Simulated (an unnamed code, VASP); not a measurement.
One calculation of HfC, two programs

```
Hf C
1.0
     0.00000    2.15860    2.15860
     2.15860    0.00000    2.15860
     2.15860    2.15860    0.00000
Hf C
1 1
Direct
  0.00000 0.00000 0.00000
  0.50000 0.50000 0.50000
```

Alike in both runs: task relaxation of cell and atoms; functional LDA; k mesh 17 × 17 × 17; occupations fermi-dirac, width 0.08 eV; no spin polarisation.

|  | VASP | unnamed code |
| --- | --- | --- |
| version | VASP 6.6.1 | unnamed code |
| potentials or method | VASP PAW LDA potentials, release 64 (Hf_pv, C) | PAW with the unnamed code's default frozen-core files, scalar-relativistic |
| plane-wave cutoff (eV) | 600 | 420 |
| valence electrons in the cell | 14 | 30 |

The unnamed code gave:

- relaxed volume (Å³/atom): 11.95
- relaxed cell length with the largest relative difference (Å): 3.233

Estimate VASP's values.

relaxed volume (Å³/atom): 11.98; relaxed cell length with the largest relative difference (Å): 3.236.

LDA's correlation is that of Perdew and Zunger in VASP and of Perdew and Wang (1992) in the unnamed code. VASP's potentials hold 14 valence electrons a cell and the unnamed code's 30, so a difference there can come from the potentials and not from the codes.

Neither program's run includes spin-orbit coupling. Noted on VASP's run: the volume moved by over 15 %.

Cost of the runs:

|  | VASP | unnamed code |
| --- | --- | --- |
| wall time | not given | 23 s |
| run on | 1 core | 1 thread |
| processor | Intel Xeon 8259CL | Intel Xeon Platinum 8488C (Sapphire Rapids) |
| launch command | `mpirun -np 1 vasp_std > vasp.out` | `dft run input.yaml --threads 1 --pin off --max-ram 2048MiB --backend cpu --events-out ev --progress --plain --runs-dir out` |

Each run was timed once on a shared host, so it is rough. The unnamed code's time covers its whole relaxation, of 8 steps. The unnamed code was a development build. These times show the scale of the cost.
